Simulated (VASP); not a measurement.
Here is a VASP 6.6.1 calculation.

Contents of INCAR:

```
SYSTEM = Re
PREC = Accurate ; ENCUT = 520
EDIFF = 1E-7 ; ISMEAR = 0
SIGMA = 0.15 ; LREAL = .FALSE.
LASPH = .TRUE. ; NELM = 80
ALGO = Normal ; ISIF = 2
LWAVE = .FALSE. ; LCHARG = .FALSE.
GGA = PE ; NBANDS = 14
```

Contents of KPOINTS:

```
Automatic mesh
0
G
  18 18 10
  0 0 0
```

The input POSCAR:

```
Re
1.0
    2.7286000000      0.0000000000      0.0000000000
   -1.3643000000      2.3630369168      0.0000000000
    0.0000000000      0.0000000000      4.3049000000
Re
2
Direct
    0.3333333333      0.6666666667      0.2500000000
    0.6666666667      0.3333333333      0.7500000000
```

Potentials or basis: VASP PAW PBE potentials, release 64 (Re).

The run is started by

```console
$ cat potpaw_PBE.64/Re/POTCAR > POTCAR
$ mpirun -np 1 vasp_std > vasp.out
```

(1) What does it give for the pressure?

(2) Predict the band gap on the k mesh.

Answers

(1) 32.4 GPa.

(2) zero (bands 7 and 8 overlap by 3.64 eV).

Caveat: the stress differs along the axes, from 28 to 41 GPa; spin-orbit coupling is left out, which moves the levels of the heavy elements.

Cost: the PBE single point behind this (2 atoms in its input) took 30 s of wall time on one MPI rank of Intel Xeon 6975P-C (Granite Rapids). The host was shared with other jobs.
